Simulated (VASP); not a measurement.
A run of VASP 6.6.1:

File INCAR:

```
SYSTEM = NdZrS2
  PREC = Accurate
  ENCUT = 500
  EDIFF = 1E-6
  ISMEAR = 0
  SIGMA = 0.2
  LREAL = .False.
  LASPH = .True.
  NELM = 200
  ALGO = Normal
  ISIF = 2
  LWAVE = .False.
  LCHARG = .False.
  GGA = PE
  NBANDS = 45
  GGA_COMPAT = .False.
  LMAXMIX = 6
```

Contents of KPOINTS:

```
Automatic mesh
0
Gamma
  4 4 4
  0 0 0
```

Contents of POSCAR:

```
NdZrS2
1.0
   -2.7537122727      2.7537122727      5.4855042187
    2.7537122727     -2.7537122727      5.4855042187
    2.7537122727      2.7537122727     -5.4855042187
Nd Zr S
2 2 4
Direct
    0.5000000000      0.5000000000      0.0000000000
    0.2500000000      0.7500000000      0.5000000000
    0.0000000000      0.0000000000      0.0000000000
    0.7500000000      0.2500000000      0.5000000000
    0.7593038271      0.7593038271      0.0000000000
    0.2406961729      0.2406961729      0.0000000000
   -0.0093038271      0.4906961729      0.5000000000
    0.5093038271      1.0093038271      0.5000000000
```

Potentials or basis: VASP PAW PBE potentials, release 64 (Nd_3, Zr_sv, S), 4f in core.

Command:

```bash
$ cat potpaw_PBE.64/Nd_3/POTCAR potpaw_PBE.64/Zr_sv/POTCAR potpaw_PBE.64/S/POTCAR > POTCAR
$ mpirun -np 1 vasp_std > vasp.out
```

Hardware: 1 thread of Intel(R) Xeon(R) 6975P-C (Granite Rapids), on a shared host.

Task: Estimate the wall time of this run.

Result: It took 94 s on 1 thread of Intel(R) Xeon(R) 6975P-C (Granite Rapids) (shared host), peak memory 0.38 GiB. Counts: scf iterations 14, k points 13.
